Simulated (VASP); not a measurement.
Write the native input for VASP 6.6.1 that does the following.

```
Task                   : single point
Functional             : PBE
Potentials or basis    : VASP PAW PBE potentials, release 64 (Pb_d, O)
Cutoff                 : 520 eV
k mesh                 : 12 × 12 × 4
Occupations            : fermi-dirac, width 0.02 eV
Spin                   : no spin polarisation
Dipole correction      : no
Further INCAR settings : ALGO = Normal; EDIFF = 1e-07; NBANDS = 28
```

The structure of PbO lies in POSCAR:

```
PbO
1.0
    4.1968627715      0.0000000000      0.0000000000
   -2.0984313858      3.6345897763      0.0000000000
    0.0000000000      0.0000000000      5.6222891698
Pb O
2 2
Direct
    0.3333333333      0.6666666667     -0.0195315528
    0.6666666667      0.3333333333      0.4804684472
    0.3333333333      0.6666666667      0.3945315528
    0.6666666667      0.3333333333      0.8945315528
```

These files were run (other wordings do the same):

INCAR

```
SYSTEM = PbO
PREC = Accurate
ENCUT = 520
EDIFF = 1E-7
ISMEAR = -1
SIGMA = 0.02
LREAL = .FALSE.
LASPH = .TRUE.
NELM = 100
ALGO = Normal
ISIF = 2
LWAVE = .FALSE.
LCHARG = .FALSE.
GGA = PE
NBANDS = 28
```

KPOINTS

```
Automatic mesh
0
G
  12 12 4
  0 0 0
```

Potentials or basis: VASP PAW PBE potentials, release 64 (Pb_d, O).

The run is started by

```console
$ cat potpaw_PBE.64/Pb_d/POTCAR potpaw_PBE.64/O/POTCAR > POTCAR
$ mpirun -np 1 vasp_std > vasp.out
```

It gave:

```json
{
 "Pressure": "2.4 GPa",
 "Largest force": "0.109 eV/Å",
 "Band gap on the k mesh": "1.88 eV (least direct gap 2.08 eV)"
}
```

Caveat: the structure was generated, so it needn't be the stable form of PbO; spin-orbit coupling is left out, which moves the levels of the heavy elements.

Run time: 92 s on 1 thread of Intel(R) Xeon(R) Platinum 8259CL CPU @ 2.50GHz (Skylake/Cascade Lake) (shared host), peak memory 0.26 GiB.
